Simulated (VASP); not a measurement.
Write the native input for VASP 6.6.1 that does the following.

* Task: relaxation of cell and atoms
* Functional: PBEsol
* Potentials or basis: VASP PAW PBE potentials, release 64 (Al)
* Cutoff: 500 eV
* k mesh: 9 × 9 × 6
* Occupations: gaussian, width 0.1 eV
* Spin: no spin polarisation
* Dipole correction: no
* Further INCAR settings: ALGO = Normal; EDIFF = 1e-07; IBRION = 2; EDIFFG = -0.05; NSW = 100; ISIF = 3

The structure of Al lies in POSCAR:

```
Al
1.0
    2.4409951600      0.0000000000      0.0000000000
   -1.2204975800      2.1139638200      0.0000000000
    0.0000000000      0.0000000000      3.8724940100
Al
2
Direct
    0.3333333300      0.6666666700      0.2500000000
    0.6666666700      0.3333333300      0.7500000000
```

This isn't the form of Al at room conditions, which is fcc.

These files were run (other wordings do the same):

INCAR

```
  ALGO = Normal
  EDIFF = 1E-7
  EDIFFG = -0.05
  ENCUT = 500
  GGA = PS
  GGA_COMPAT = F
  IBRION = 2
  ISIF = 3
  ISMEAR = 0
  LASPH = T
  LCHARG = F
  LREAL = F
  LWAVE = F
  NELM = 120
  NELMIN = 4
  NSW = 100
  PREC = Accurate
  SIGMA = 0.1
```

KPOINTS

```
k-points
0
Gamma
  9 9 6
```

Potentials or basis: VASP PAW PBE potentials, release 64 (Al).

Command:

```console
$ cat potpaw_PBE.64/Al/POTCAR > POTCAR
$ mpirun -np 1 vasp_std > vasp.out
```

Results of the run:

```json
{"Relaxed volume": "16.37 Å³/atom", "Relaxed cell": "a = 2.834 Å, b = 2.834 Å, c = 4.708 Å, α = 90.00°, β = 90.00°, γ = 120.00°", "Space group after relaxing (to 0.1 Å)": "P6_3/mmc (No. 194)", "Energy gained by relaxing": "1418.9 meV/atom", "Ionic steps": "5", "Pressure after relaxing": "-0.4 GPa", "Band gap on the k mesh": "zero (bands 3 and 4 overlap by 6.81 eV)"}
```

Caveat: the volume moved by over 15 % at a fixed basis, so the end points are rough; the PAW data sets were made with another functional, which shifts forces and pressure a little.

Wall time 14 s on 1 thread of AMD EPYC (Zen 3) (shared host), peak memory 0.09 GiB.
